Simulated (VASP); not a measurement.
**As: single point with LDA**

As, a slab with vacuum:

```
CELL_PARAMETERS angstrom
0.00000 6.08452 0.00000
-5.26935 -3.04226 0.00000
0.00000 0.00000 23.02796
ATOMIC_POSITIONS crystal
As 0.50000 0.00000 0.61835
As 0.16667 0.33333 0.61681
As 0.83333 0.66667 0.62851
As 0.18335 0.66417 0.68359
As 0.83583 0.01918 0.68359
As 0.48082 0.31665 0.68359
```

| Property | Result |
| --- | --- |
| Program | VASP 6.6.1 |
| Task | single point |
| Functional | LDA |
| Potentials or basis | VASP PAW LDA potentials, release 64 (As) |
| Cutoff | 400 eV |
| k mesh | 6 × 6 × 1 |
| Occupations | gaussian, width 0.04 eV |
| Spin | no spin polarisation |
| Dipole correction | yes |
| Further INCAR settings | ALGO = Normal; EDIFF = 1e-06; NBANDS = 24; NELMDL = -8 |

```yaml
Largest_force: 0.901 eV/Å
Band_gap_on_the_k_mesh: 1.15 eV (least direct gap 1.34 eV)
Ionisation_potential_of_the_upper_face: 5.15 eV
```

Forces on the atoms (eV/Å):
```
As   0.000  0.000  0.797
As   0.000  0.000  0.901
As   0.000  0.000  0.291
As  -0.007 -0.103 -0.663
As   0.093  0.045 -0.663
As  -0.085  0.058 -0.663
```

Levels at points of the mesh, in eV from the valence-band top:
| k point | band 11 | band 12 | band 13 | band 14 | band 15 | band 16 | band 17 | band 18 | band 19 | band 20 |
| --- | --- | --- | --- | --- | --- | --- | --- | --- | --- | --- |
| (0.00, 0.00, 0.00) | -2.46 | -2.19 | -1.22 | 0.00 | 0.00 | 1.34 | 1.34 | 1.96 | 3.37 | 3.37 |
| (0.50, 0.00, 0.00) | -2.36 | -2.13 | -2.04 | -1.10 | -0.70 | 1.64 | 2.30 | 2.35 | 2.52 | 3.19 |

Wall time 4.8 min on 1 thread of Intel Xeon 8481C, with other jobs on the host, peak memory 0.39 GiB.
